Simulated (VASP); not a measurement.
# Al in VASP: notebook

Runs on Al. Level: r2SCAN. Tasks: single point.

Program: VASP 6.6.1. These are calculated values, not measurements. Logs are shortened: lines on timing, memory, paths and dates and some standing lists are left out, and cuts for length are marked.

## Step 1: The cell of the first run

The cell holds a slab with vacuum, 5 atoms: a = 2.823 Å, b = 2.823 Å, c = 25.220 Å, α = 90.00°, β = 90.00°, γ = 120.00°.

## Step 2: Single point, r2SCAN

Contents of POSCAR:

```
Al
1.0
    2.8229229902      0.0000000000      0.0000000000
   -1.4114614951      2.4447230225      0.0000000000
    0.0000000000      0.0000000000     25.2196000000
Al
5
Direct
    0.8333333333      0.1666666667      0.3147476242
    0.1666666667      0.8333333333      0.4078308987
    0.5000000000      0.5000000000      0.5000000121
    0.8333333333      0.1666666667      0.5921690516
    0.1666666667      0.8333333333      0.6852524134
```

Contents of INCAR.step1:

```
ALGO = Normal
DIPOL = 0.5 0.5 0.500
EDIFF = 1E-5
EFIELD = -0.5
ENCUT = 440
GGA = PE
GGA_COMPAT = F
IDIPOL = 3
ISMEAR = -1
LASPH = T
LCHARG = F
LDIPOL = T
LREAL = F
LWAVE = T
NBANDS = 16
NELM = 120
NELMDL = -8
PREC = Accurate
SIGMA = 0.05
```

Contents of INCAR.step2:

```
ALGO = Normal
DIPOL = 0.5 0.5 0.500
EDIFF = 1E-6
EFIELD = -0.5
ENCUT = 440
GGA_COMPAT = F
IDIPOL = 3
ISIF = 2
ISMEAR = -1
ISTART = 1
LASPH = T
LCHARG = F
LDIPOL = T
LMIXTAU = T
LREAL = F
LWAVE = F
METAGGA = R2SCAN
NBANDS = 16
NELM = 120
PREC = Accurate
SIGMA = 0.05
```

Contents of KPOINTS:

```
k-points
0
Gamma
  13 13 1
```

Potentials or basis: VASP PAW PBE potentials, release 64 (Al).

Started as:

```
> cat potpaw_PBE.64/Al/POTCAR > POTCAR
> cp INCAR.step1 INCAR
> mpirun -np 1 vasp_std > vasp.out
> cp INCAR.step2 INCAR
> mpirun -np 1 vasp_std > vasp.out
```

OUTCAR:

```text
EDIFF = 1E-6
   ENCUT = 440
   ISIF = 2
   ISMEAR = -1
   ISTART = 1
   LASPH = T
   LREAL = F
   METAGGA = R2SCAN
   NELM = 120
   PREC = Accurate

 ion  position               nearest neighbor table
   1  0.833  0.167  0.315-   2 2.86   2 2.86   2 2.86
   2  0.167  0.833  0.408-   3 2.84   3 2.84   3 2.84   1 2.86   1 2.86   1 2.86
   3  0.500  0.500  0.500-   4 2.84   4 2.84   4 2.84   2 2.84   2 2.84   2 2.84
   4  0.833  0.167  0.592-   3 2.84   3 2.84   3 2.84   5 2.86   5 2.86   5 2.86
   5  0.167  0.833  0.685-   4 2.86   4 2.86   4 2.86

  LATTYP: Found a hexagonal cell.
 ALAT       =     2.8229229902
 C/A-ratio  =     8.9338604303

  Lattice vectors:

 A1 = (   2.8229229902,   0.0000000000,   0.0000000000)
 A2 = (  -1.4114614951,   2.4447230225,   0.0000000000)
 A3 = (   0.0000000000,   0.0000000000,  25.2196000000)

Analysis of symmetry for initial positions (statically):
=====================================================================
 Subroutine PRICEL returns:
 Original cell was already a primitive cell.

 Routine SETGRP: Setting up the symmetry group for a
 hexagonal supercell.

 Subroutine GETGRP returns: Found 12 space group operations
 (whereof  4 operations were pure point group operations)
 out of a pool of 24 trial point group operations.

The static configuration has the point symmetry C_2h.
 The point group associated with its full space group is D_3d.

Analysis of symmetry for dynamics (positions and initial velocities):
=====================================================================
 An external electric field (EFIELD) may reduce the allowed symmetry operations
 Subroutine PRICEL returns:
 Original cell was already a primitive cell.

 Routine SETGRP: Setting up the symmetry group for a
 hexagonal supercell.

 Subroutine GETGRP returns: Found  6 space group operations
 (whereof  2 operations were pure point group operations)
 out of a pool of 24 trial point group operations.

The dynamic configuration has the point symmetry C_1h.
 The point group associated with its full space group is C_3v.

 Subroutine INISYM returns: Found  6 space group operations
 (whereof  2 operations are pure point group operations),
 and found     1 'primitive' translations

----------------------------------------------------------------------------------------

                                     Primitive cell

  volume of cell :     174.0471

  direct lattice vectors                    reciprocal lattice vectors
     2.822922990  0.000000000  0.000000000     0.354242749  0.204522146  0.000000000
    -1.411461495  2.444723022  0.000000000     0.000000000  0.409044293  0.000000000
     0.000000000  0.000000000 25.219600000     0.000000000  0.000000000  0.039651699

  length of vectors
     2.822922990  2.822922990 25.219600000     0.409044293  0.409044293  0.039651699

  position of ions in fractional coordinates (direct lattice)
     0.833333333  0.166666667  0.314747624
     0.166666667  0.833333333  0.407830899
     0.500000000  0.500000000  0.500000012
     0.833333333  0.166666667  0.592169052
     0.166666667  0.833333333  0.685252413

  ion indices of the primitive-cell ions
   primitive index   ion index
                 1           1
                 2           2
                 3           3
                 4           4
                 5           5

----------------------------------------------------------------------------------------

 KPOINTS: k-points

Automatic generation of k-mesh.
 Grid dimensions read from file:
 generate k-points for:   13   13    1

 Generating k-lattice:

  Cartesian coordinates                     Fractional coordinates (reciprocal lattice)
     0.027249442  0.015732473  0.000000000     0.076923077  0.000000000  0.000000000
     0.000000000  0.031464946  0.000000000     0.000000000  0.076923077  0.000000000
     0.000000000  0.000000000  0.039651699     0.000000000  0.000000000  1.000000000

  Length of vectors
     0.031464946  0.031464946  0.039651699

  Shift w.r.t. Gamma in fractional coordinates (k-lattice)
     0.000000000  0.000000000  0.000000000

 Subroutine IBZKPT returns following result:
 ===========================================

 Found     21 irreducible k-points:

 Following reciprocal coordinates:
            Coordinates               Weight
  0.000000  0.000000  0.000000      1.000000
  0.076923  0.000000  0.000000      6.000000
  0.153846  0.000000  0.000000      6.000000
  0.230769  0.000000  0.000000      6.000000
  0.307692  0.000000  0.000000      6.000000
  0.384615  0.000000  0.000000      6.000000
[... 13 lines left out ...]
  0.384615  0.230769  0.000000      6.000000
  0.307692  0.307692  0.000000      6.000000
   k-points           NKPTS =     21   k-points in BZ     NKDIM =     21   number of bands    NBANDS=     16
   number of dos      NEDOS =    301   number of ions     NIONS =      5
   total plane-waves  NPLWV =  72000
   dimension x,y,z NGX =    20 NGY =   20 NGZ =  180
   dimension x,y,z NGXF=    40 NGYF=   40 NGZF=  360
   ions per type =               5
   NGX,Y,Z   is equivalent  to a cutoff of  11.78, 11.78, 11.87 a.u.
   NGXF,Y,Z  is equivalent  to a cutoff of  23.56, 23.56, 23.73 a.u.
 SYSTEM =  unknown system
   PREC   = accura    normal or accurate (medium, high low for compatibility)
   ISTART =      1    job   : 0-new  1-cont  2-samecut
   ICHARG =      0    charge: 1-file 2-atom 10-const
   ISPIN  =      1    spin polarized calculation?
   LNONCOLLINEAR =      F non collinear calculations
   LSORBIT =      F    spin-orbit coupling
   LASPH  =      T    aspherical Exc in radial PAW
   ENCUT  =  440.0 eV  32.34 Ry    5.69 a.u.   4.83  4.83 43.13*2*pi/ulx,y,z
   NELM   =    120;   NELMIN=  2; NELMDL=  0     # of ELM steps
   EDIFF  = 0.1E-05   stopping-criterion for ELM
   LREAL  =      F    real-space projection
   EDIFFG = 0.1E-04   stopping-criterion for IOM
   NSW    =      0    number of steps for IOM
   IBRION =     -1    ionic relax: 0-MD 1-quasi-New 2-CG
   NFREE  =      0    steps in history (QN), initial steepest desc. (CG)
   ISIF   =      2    stress and relaxation
   ISYM   =      2    0-nonsym 1-usesym 2-fastsym
   POTIM  = 0.5000    time-step for ionic-motion
   TEBEG  =    0.0;   TEEND  =   0.0 temperature during run
   PSTRESS=    0.0 pullay stress
   NELECT =      15.0000    total number of electrons
   NUPDOWN=      -1.0000    fix difference up-down
   EMIN   =  10.00;   EMAX   =-10.00  energy-range for DOS
   EFERMI =   0.00;   METHOD = LEGACY
   ISMEAR =    -1;   SIGMA  =   0.05  broadening in eV -4-tet -1-fermi 0-gaus
   EFERMI_NEDOS =   21; number of points for ismear=-14 and -15
   IALGO  =     38    algorithm
   IMIX   =      4    mixing-type and parameters
     AMIX     =   0.40;   BMIX     =  1.00
     AMIX_MAG =   1.60;   BMIX_MAG =  1.00
  volume/ion in A,a.u.               =      34.81       234.91
  Fermi-wavevector in a.u.,A,eV,Ry     =   0.723130  1.366517  7.114715  0.522917
  Thomas-Fermi vector in A             =   1.813268
   LORBIT       =      0    0 simple, 1 ext, 2 COOP (PROOUT), +10 PAW based schemes
   METAGGA = R2SCAN    functional components
   LHFCALC =     F    Hartree Fock is set to
   AEXX    =    0.0000 exact exchange contribution
   IVDW    =     0    specifies the selected vdW correction
   LEPSILON=     F    determine dielectric tensor
   LRPA    =     F    only Hartree local field effects (RPA)
 non-spin polarized calculation
  energy-cutoff  :      440.00
  volume of cell :      174.05
 maximum number of plane-waves:      3687
 NGX is ok and might be reduce to    20

 number of electron      15.0000000 magnetization

 dipolmoment           0.000000      0.000000     -0.244722 electrons x Angstroem

 Free energy of the ion-electron system (eV)
  ---------------------------------------------------
  ext. energy  EPLUGINS =         0.00000000
  ---------------------------------------------------
  free energy    TOTEN  =       -32.92941225 eV

  energy without entropy =      -32.91191548  energy(sigma->0) =      -32.92066387

 E-fermi :   1.6314     XC(G=0):  -5.7657

 val. band max:        1.5703246129   @ k =   0.3077   0.2308   0.0000
 cond. band min:       1.6629555591   @ k =   0.2308   0.2308   0.0000
 fundamental gap:      0.0926309462
 Fermi energy:         1.6313584192

 k-point     1 :       0.0000    0.0000    0.0000
  band No.  band energies     occupation
      1     -10.1042      2.00000
      2      -9.3503      2.00000
      3      -8.1584      2.00000
      4      -6.5507      2.00000
      5      -4.4627      2.00000
      6      -2.4168      2.00000
[... 8 lines left out ...]
     15      10.5234      0.00000
     16      13.1981      0.00000

 k-point     2 :       0.0769    0.0000    0.0000
  band No.  band energies     occupation
      1      -9.9487      2.00000
      2      -9.1954      2.00000
      3      -8.0045      2.00000
      4      -6.3980      2.00000
      5      -4.3106      2.00000
      6      -2.2699      2.00000
[... 8 lines left out ...]
     15      10.6183      0.00000
     16      11.0800      0.00000

 k-point     3 :       0.1538    0.0000    0.0000
  band No.  band energies     occupation
      1      -9.4834      2.00000
      2      -8.7319      2.00000
      3      -7.5439      2.00000
      4      -5.9413      2.00000
      5      -3.8565      2.00000
      6      -1.8295      2.00000
[... 8 lines left out ...]
     15       9.0378      0.00000
     16       9.5788      0.00000
[... 305 lines left out ...]
 k-point    20 :       0.3846    0.2308    0.0000
  band No.  band energies     occupation
      1      -2.7375      2.00000
      2      -2.6867      2.00000
      3      -2.0851      2.00000
      4      -1.8798      2.00000
      5      -1.0398      2.00000
      6      -0.7360      2.00000
[... 8 lines left out ...]
     15       4.7672      0.00000
     16       4.9911      0.00000

 k-point    21 :       0.3077    0.3077    0.0000
  band No.  band energies     occupation
      1      -2.8479      2.00000
      2      -2.1456      2.00000
      3      -1.1652      2.00000
      4      -0.9968      2.00000
      5      -0.8232      2.00000
      6      -0.3802      2.00000
[... 8 lines left out ...]
     15       4.8698      0.00000
     16       4.9560      0.00000

------------------------ aborting loop because EDIFF is reached ----------------------------------------

 vacuum level on the upper side and lower side of the slab       (xc-potential included)         3.030        -3.023

  FORCE on cell =-STRESS in cart. coord.  units (eV):
  Direction    XX          YY          ZZ          XY          YZ          ZX
  --------------------------------------------------------------------------------------
  -------------------------------------------------------------------------------------
  Total       -1.8304183     -1.8304183     -0.1956695      0.0000000      0.0000000     -0.0000000
  in kB      -16.8497722    -16.8497722     -1.8012204      0.0000000      0.0000000     -0.0000000
  external PRESSURE =     -11.8335882 kB  Pullay stress =       0.0000000 kB

 VOLUME and BASIS-vectors are now :
 -----------------------------------------------------------------------------
  energy-cutoff  :      440.00
  volume of cell :      174.05
      direct lattice vectors                 reciprocal lattice vectors
     2.822922990  0.000000000  0.000000000     0.354242749  0.204522146  0.000000000
    -1.411461495  2.444723022  0.000000000     0.000000000  0.409044293  0.000000000
     0.000000000  0.000000000 25.219600000     0.000000000  0.000000000  0.039651699

 POSITION                                       TOTAL-FORCE (eV/Angst)
 -----------------------------------------------------------------------------------
      2.11719      0.40745      7.93781         0.000000      0.000000      0.009523
     -0.70573      2.03727     10.28533        -0.000000      0.000000      0.000647
      0.70573      1.22236     12.60980        -0.000000     -0.000000      0.005039
      2.11719      0.40745     14.93427         0.000000      0.000000     -0.009476
     -0.70573      2.03727     17.28179        -0.000000      0.000000     -0.005733
 -----------------------------------------------------------------------------------
    total drift:                                0.000002     -0.000000      0.000097

  FREE ENERGIE OF THE ION-ELECTRON SYSTEM (eV)
  ---------------------------------------------------
  free  energy   TOTEN  =       -32.9294122530 eV

  energy  without entropy=      -32.9119154819  energy(sigma->0) =      -32.92066387

 vacuum level on the upper side and lower side of the slab         8.760         2.845
```

It took 5.8 min on 1 thread of Intel Xeon 8481C, shared host; peak memory 0.28 GiB.

What came out:

```yaml
Free_energy: -32.9294 eV
Largest_force: 0.010 eV/Å
Band_gap_on_the_k_mesh: zero (an odd number of electrons rules out a gap without spin polarisation)
```

Forces in eV/Å, atoms in the order of the input:
```
Al   0.000  0.000  0.010
Al   0.000  0.000  0.001
Al   0.000  0.000  0.005
Al   0.000  0.000 -0.009
Al   0.000  0.000 -0.006
```

Levels at points of the mesh, in eV from the Fermi level:
| k point | band 3 | band 4 | band 5 | band 6 | band 7 | band 8 | band 9 | band 10 | band 11 | band 12 |
| --- | --- | --- | --- | --- | --- | --- | --- | --- | --- | --- |
| (0.00, 0.00, 0.00) | -9.79 | -8.18 | -6.09 | -4.05 | -1.39 | 1.15 | 2.56 | 3.52 | 4.62 | 5.93 |

Caveat: the PAW data sets were made with another functional, which shifts forces and pressure a little.

## Step 3: Single point, r2SCAN

Contents of POSCAR:

```
Al
1.0
    2.8229229902      0.0000000000      0.0000000000
   -1.4114614951      2.4447230225      0.0000000000
    0.0000000000      0.0000000000     25.2196000000
Al
5
Direct
    0.8333333330      0.1666666670      0.3172130432
    0.1666666670      0.8333333330      0.4086065213
    0.5000000000      0.5000000000      0.5000000000
    0.8333333330      0.1666666670      0.5913934787
    0.1666666670      0.8333333330      0.6827869568
```

Contents of INCAR.step1:

```
SYSTEM = Al
PREC = Accurate
ENCUT = 440
ISMEAR = -1
SIGMA = 0.05
LREAL = .False.
LASPH = .True.
NELM = 120
LDIPOL = .True.
IDIPOL = 3
DIPOL = 0.5 0.5 0.500
NBANDS = 16
GGA = PE
ALGO = Normal
EDIFF = 1E-5
LWAVE = .True.
LCHARG = .False.
GGA_COMPAT = .False.
NELMDL = -8
```

Contents of INCAR.step2:

```
SYSTEM = Al
PREC = Accurate
ENCUT = 440
EDIFF = 1E-6
ISMEAR = -1
SIGMA = 0.05
LREAL = .False.
LASPH = .True.
NELM = 120
ALGO = Normal
ISIF = 2
LWAVE = .False.
LCHARG = .True.
LDIPOL = .True.
IDIPOL = 3
DIPOL = 0.5 0.5 0.500
METAGGA = R2SCAN
LMIXTAU = .True.
LELF = .True.
LVHAR = .True.
LVACPOTAV = .True.
NBANDS = 16
ISTART = 1
GGA_COMPAT = .False.
```

Contents of KPOINTS:

```
Automatic mesh
0
Gamma
  13 13 1
  0 0 0
```

Potentials or basis: VASP PAW PBE potentials, release 64 (Al).

Started as:

```
> cat potpaw_PBE.64/Al/POTCAR > POTCAR
> cp INCAR.step1 INCAR
> mpirun -np 1 vasp_std > vasp.out
> cp INCAR.step2 INCAR
> mpirun -np 1 vasp_std > vasp.out
```

Run time: 4.3 min. Hardware: 1 thread of Intel Xeon 8481C, shared host; peak memory 0.28 GiB.

Results (log left out):

| Property | Result |
| --- | --- |
| Free energy | -32.8643 eV |
| Largest force | 0.096 eV/Å |
| Band gap on the k mesh | zero (an odd number of electrons rules out a gap without spin polarisation) |

Forces on the atoms (eV/Å):
```
Al   0.000  0.000 -0.096
Al   0.000  0.000  0.068
Al   0.000  0.000  0.000
Al   0.000  0.000 -0.068
Al   0.000  0.000  0.096
```

Levels at points of the mesh, in eV from the Fermi level:
| k point | band 3 | band 4 | band 5 | band 6 | band 7 | band 8 | band 9 | band 10 | band 11 | band 12 |
| --- | --- | --- | --- | --- | --- | --- | --- | --- | --- | --- |
| (0.00, 0.00, 0.00) | -9.80 | -8.13 | -5.99 | -3.97 | -1.24 | 1.35 | 3.35 | 4.35 | 4.51 | 6.10 |

Caveat: the PAW data sets were made with another functional, which shifts forces and pressure a little.

The gap in the log of VASP goes by the Fermi energy; the results here count the filled bands.